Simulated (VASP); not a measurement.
# HfZr2Te6 (P-31m) in VASP: notebook, part 2 of 2

VASP 6.6.1. The steps go on from the part before.

### 3 Single point, PBE

File INCAR:

```
SYSTEM = HfZr2Te6
PREC     = Accurate       ! precision mode
ENCUT    = 520            ! plane-wave cutoff, eV
EDIFF    = 1E-6           ! SCF threshold, eV
ISMEAR   = 0              ! smearing method
SIGMA    = 0.1            ! smearing width, eV
LREAL    = .False.        ! projectors in reciprocal space
LASPH    = .True.         ! aspherical terms in the spheres
NELM     = 80             ! most SCF steps
ALGO     = Normal         ! electronic algorithm
ISIF     = 2              ! what is computed and relaxed
LWAVE    = .False.        ! write WAVECAR
LCHARG   = .True.         ! write CHGCAR
GGA      = PE             ! functional
LELF     = .True.         ! ELF
LVHAR    = .True.       
NBANDS   = 45             ! bands
```

File KPOINTS:

```
Automatic mesh
0
Gamma
  6 6 6
  0 0 0
```

File POSCAR:

```
HfZr2Te6
1.0
    6.8944168040      0.0000000000      0.0000000000
   -3.4472084020      5.9707400965      0.0000000000
    0.0000000000      0.0000000000      7.1133821000
Zr Hf Te
2 1 6
Direct
    0.3333333333      0.6666666667      0.0000000000
    0.6666666667      0.3333333333      0.0000000000
    0.0000000000      0.0000000000      0.0000000000
    0.6687410000      0.0000000000      0.7489540000
    0.3312590000      0.3312590000      0.7489540000
    0.0000000000      0.6687410000      0.7489540000
    0.3312590000      0.0000000000      0.2510460000
    0.0000000000      0.3312590000      0.2510460000
    0.6687410000      0.6687410000      0.2510460000
```

Potentials or basis: VASP PAW PBE potentials, release 64 (Zr_sv, Hf_pv, Te).

Command:

```console
$ cat potpaw_PBE.64/Zr_sv/POTCAR potpaw_PBE.64/Hf_pv/POTCAR potpaw_PBE.64/Te/POTCAR > POTCAR
$ mpirun -np 1 vasp_std > vasp.out
```

OUTCAR:

```text
SYSTEM = HfZr2Te6
   PREC = Accurate
   ENCUT = 520
   EDIFF = 1E-6
   ISMEAR = 0
   LREAL = .False.
   LASPH = .True.
   NELM = 80
   ISIF = 2
   GGA = PE

 ion  position               nearest neighbor table
   1  0.333  0.667  0.000-   7 2.92   6 2.92   8 2.92   4 2.92   5 2.92   9 2.92
   2  0.667  0.333  0.000-   4 2.92   8 2.92   6 2.92   7 2.92   9 2.92   5 2.92
   3  0.000  0.000  0.000-   5 2.90   6 2.90   8 2.90   9 2.90   4 2.90   7 2.90
   4  0.669  0.000  0.749-   3 2.90   2 2.92   1 2.92
   5  0.331  0.331  0.749-   3 2.90   1 2.92   2 2.92
   6  0.000  0.669  0.749-   3 2.90   1 2.92   2 2.92
   7  0.331  0.000  0.251-   3 2.90   1 2.92   2 2.92
   8  0.000  0.331  0.251-   3 2.90   2 2.92   1 2.92
   9  0.669  0.669  0.251-   3 2.90   2 2.92   1 2.92

  LATTYP: Found a hexagonal cell.
 ALAT       =     6.8944168040
 C/A-ratio  =     1.0317597996

  Lattice vectors:

 A1 = (   6.8944168040,   0.0000000000,   0.0000000000)
 A2 = (  -3.4472084020,   5.9707400965,   0.0000000000)
 A3 = (   0.0000000000,   0.0000000000,   7.1133821000)

Analysis of symmetry for initial positions (statically):
=====================================================================
 Subroutine PRICEL returns:
 Original cell was already a primitive cell.

 Routine SETGRP: Setting up the symmetry group for a
 hexagonal supercell.

 Subroutine GETGRP returns: Found 12 space group operations
 (whereof 12 operations were pure point group operations)
 out of a pool of 24 trial point group operations.

The static configuration has the point symmetry D_3d.

Analysis of symmetry for dynamics (positions and initial velocities):
=====================================================================
 Subroutine PRICEL returns:
 Original cell was already a primitive cell.

 Routine SETGRP: Setting up the symmetry group for a
 hexagonal supercell.

 Subroutine GETGRP returns: Found 12 space group operations
 (whereof 12 operations were pure point group operations)
 out of a pool of 24 trial point group operations.

The dynamic configuration has the point symmetry D_3d.

 Subroutine INISYM returns: Found 12 space group operations
 (whereof 12 operations are pure point group operations),
 and found     1 'primitive' translations

----------------------------------------------------------------------------------------

                                     Primitive cell

  volume of cell :     292.8207

  direct lattice vectors                    reciprocal lattice vectors
     6.894416804  0.000000000  0.000000000     0.145044901  0.083741712  0.000000000
    -3.447208402  5.970740097  0.000000000     0.000000000  0.167483425  0.000000000
     0.000000000  0.000000000  7.113382100     0.000000000  0.000000000  0.140580105

  length of vectors
     6.894416804  6.894416804  7.113382100     0.167483425  0.167483425  0.140580105

  position of ions in fractional coordinates (direct lattice)
     0.333333333  0.666666667  0.000000000
     0.666666667  0.333333333  0.000000000
     0.000000000  0.000000000  0.000000000
     0.668741000  0.000000000  0.748954000
     0.331259000  0.331259000  0.748954000
     1.000000000  0.668741000  0.748954000
     0.331259000  0.000000000  0.251046000
     1.000000000  0.331259000  0.251046000
     0.668741000  0.668741000  0.251046000

  ion indices of the primitive-cell ions
[... 63 lines left out ...]
 [... further k-points ...]
   k-points           NKPTS =     34   k-points in BZ     NKDIM =     34   number of bands    NBANDS=     45
   number of dos      NEDOS =    301   number of ions     NIONS =      9
   total plane-waves  NPLWV = 157464
   dimension x,y,z NGX =    54 NGY =   54 NGZ =   54
   dimension x,y,z NGXF=   108 NGYF=  108 NGZF=  108
   ions per type =               2   1   6
   NGX,Y,Z   is equivalent  to a cutoff of  13.02, 13.02, 12.62 a.u.
   NGXF,Y,Z  is equivalent  to a cutoff of  26.04, 26.04, 25.24 a.u.
 SYSTEM =  HfZr2Te6
   PREC   = accura    normal or accurate (medium, high low for compatibility)
   ISTART =      0    job   : 0-new  1-cont  2-samecut
   ICHARG =      2    charge: 1-file 2-atom 10-const
   ISPIN  =      1    spin polarized calculation?
   LNONCOLLINEAR =      F non collinear calculations
   LSORBIT =      F    spin-orbit coupling
   LASPH  =      T    aspherical Exc in radial PAW
   ENCUT  =  520.0 eV  38.22 Ry    6.18 a.u.  12.82 12.82 13.23*2*pi/ulx,y,z
   NELM   =     80;   NELMIN=  2; NELMDL= -5     # of ELM steps
   EDIFF  = 0.1E-05   stopping-criterion for ELM
   LREAL  =      F    real-space projection
   EDIFFG = 0.1E-04   stopping-criterion for IOM
   NSW    =      0    number of steps for IOM
   IBRION =     -1    ionic relax: 0-MD 1-quasi-New 2-CG
   NFREE  =      0    steps in history (QN), initial steepest desc. (CG)
   ISIF   =      2    stress and relaxation
   ISYM   =      2    0-nonsym 1-usesym 2-fastsym
   POTIM  = 0.5000    time-step for ionic-motion
   TEBEG  =    0.0;   TEEND  =   0.0 temperature during run
   PSTRESS=    0.0 pullay stress
   NELECT =      70.0000    total number of electrons
   NUPDOWN=      -1.0000    fix difference up-down
   EMIN   =  10.00;   EMAX   =-10.00  energy-range for DOS
   EFERMI =   0.00;   METHOD = LEGACY
   ISMEAR =     0;   SIGMA  =   0.10  broadening in eV -4-tet -1-fermi 0-gaus
   EFERMI_NEDOS =   21; number of points for ismear=-14 and -15
   IALGO  =     38    algorithm
   IMIX   =      4    mixing-type and parameters
     AMIX     =   0.40;   BMIX     =  1.00
     AMIX_MAG =   1.60;   BMIX_MAG =  1.00
  volume/ion in A,a.u.               =      32.54       219.56
  Fermi-wavevector in a.u.,A,eV,Ry     =   1.016031  1.920020 14.045549  1.032319
  Thomas-Fermi vector in A             =   2.149351
   LORBIT       =      0    0 simple, 1 ext, 2 COOP (PROOUT), +10 PAW based schemes
   GGA     = PE    functional components
   LHFCALC =     F    Hartree Fock is set to
   AEXX    =    0.0000 exact exchange contribution
   IVDW    =     0    specifies the selected vdW correction
   LEPSILON=     F    determine dielectric tensor
   LRPA    =     F    only Hartree local field effects (RPA)
 non-spin polarized calculation
 Gauss-broadening in eV      SIGMA  =   0.10
  energy-cutoff  :      520.00
  volume of cell :      292.82
 maximum number of plane-waves:      7932
 NGX is ok and might be reduce to    54
   NGX = 25   NGY = 25   NGZ = 27

 number of electron      69.9999999 magnetization

 Free energy of the ion-electron system (eV)
  ---------------------------------------------------
  ext. energy  EPLUGINS =         0.00000000
  ---------------------------------------------------
  free energy    TOTEN  =       -53.65723888 eV

  energy without entropy =      -53.64808084  energy(sigma->0) =      -53.65265986

 E-fermi :   5.3261     XC(G=0):  -9.1490

 val. band max:        5.3158490240   @ k =  -0.3333  -0.3333   0.3333
 cond. band min:       5.3772057913   @ k =   0.3333   0.3333   0.5000
 fundamental gap:      0.0613567673
 Fermi energy:         5.3260756511

 k-point     1 :       0.0000    0.0000    0.0000
  band No.  band energies     occupation
      1     -44.3641      2.00000
      2     -44.3596      2.00000
      3     -26.2247      2.00000
      4     -26.2247      2.00000
      5     -26.1746      2.00000
      6     -22.4092      2.00000
[... 1141 lines left out ...]
     44       7.6875      0.00000
     45       8.5579      0.00000

 [... further k-points ...]

------------------------ aborting loop because EDIFF is reached ----------------------------------------

  FORCE on cell =-STRESS in cart. coord.  units (eV):
  Direction    XX          YY          ZZ          XY          YZ          ZX
  --------------------------------------------------------------------------------------
  -------------------------------------------------------------------------------------
  Total       -0.0496586     -0.0496586     -0.0086118      0.0000000      0.0000000     -0.0000000
  in kB       -0.2717084     -0.2717084     -0.0471194      0.0000000      0.0000000     -0.0000000
  external PRESSURE =      -0.1968454 kB  Pullay stress =       0.0000000 kB

 VOLUME and BASIS-vectors are now :
 -----------------------------------------------------------------------------
  energy-cutoff  :      520.00
  volume of cell :      292.82
      direct lattice vectors                 reciprocal lattice vectors
     6.894416804  0.000000000  0.000000000     0.145044901  0.083741712  0.000000000
    -3.447208402  5.970740097  0.000000000     0.000000000  0.167483425  0.000000000
     0.000000000  0.000000000  7.113382100     0.000000000  0.000000000  0.140580105

 POSITION                                       TOTAL-FORCE (eV/Angst)
 -----------------------------------------------------------------------------------
     -0.00000      3.98049      0.00000         0.000000     -0.000000     -0.000000
      3.44721      1.99025      0.00000         0.000000      0.000000      0.000000
      0.00000      0.00000      0.00000         0.000000      0.000000      0.000000
      4.61058      0.00000      5.32760         0.019245      0.000000     -0.006267
      1.14192      1.97786      5.32760        -0.009622     -0.016666     -0.006267
     -2.30529      3.99288      5.32760        -0.009622      0.016666     -0.006267
      2.28384      0.00000      1.78579        -0.019245     -0.000000      0.006267
     -1.14192      1.97786      1.78579         0.009622     -0.016666      0.006267
      2.30529      3.99288      1.78579         0.009622      0.016666      0.006267
 -----------------------------------------------------------------------------------
    total drift:                               -0.000000      0.000000     -0.000000

  FREE ENERGIE OF THE ION-ELECTRON SYSTEM (eV)
  ---------------------------------------------------
  free  energy   TOTEN  =       -53.6572388833 eV

  energy  without entropy=      -53.6480808405  energy(sigma->0) =      -53.65265986
```

Wall time 4.6 min (1 thread of Intel Xeon Platinum 8481C at 2.70GHz (Sapphire Rapids), shared host); peak memory 0.67 GiB.

Results:

```
Free energy            : -53.6572 eV
Pressure               : 0.0 GPa
Largest force          : 0.020 eV/Å
Band gap on the k mesh : zero (bands 35 and 36 overlap by 0.59 eV)
```

Forces in eV/Å, atoms in the order of the input:
```
Zr   0.000  0.000  0.000
Zr   0.000  0.000  0.000
Hf   0.000  0.000  0.000
Te   0.019  0.000 -0.006
Te  -0.010 -0.017 -0.006
Te  -0.010  0.017 -0.006
Te  -0.019  0.000  0.006
Te   0.010 -0.017  0.006
Te   0.010  0.017  0.006
```

Levels at points of the mesh, in eV from the Fermi level:
```csv
k point,band 33,band 34,band 35,band 36,band 37,band 38
"(0.00, 0.00, 0.00)",-0.22,0.45,0.45,0.68,0.77,0.77
"(0.50, 0.00, 0.00)",-1.05,-0.82,-0.77,0.09,0.71,0.87
"(0.00, 0.00, 0.50)",-1.95,0.31,0.31,0.76,0.76,1.16
"(0.50, 0.00, 0.50)",-1.19,-1.17,-0.81,-0.15,0.95,1.11
```

Caveat: spin-orbit coupling is left out, which moves the levels of the heavy elements; this functional lacks dispersion, which binds the layers, so the pressure and a relaxed spacing across them are unreliable.
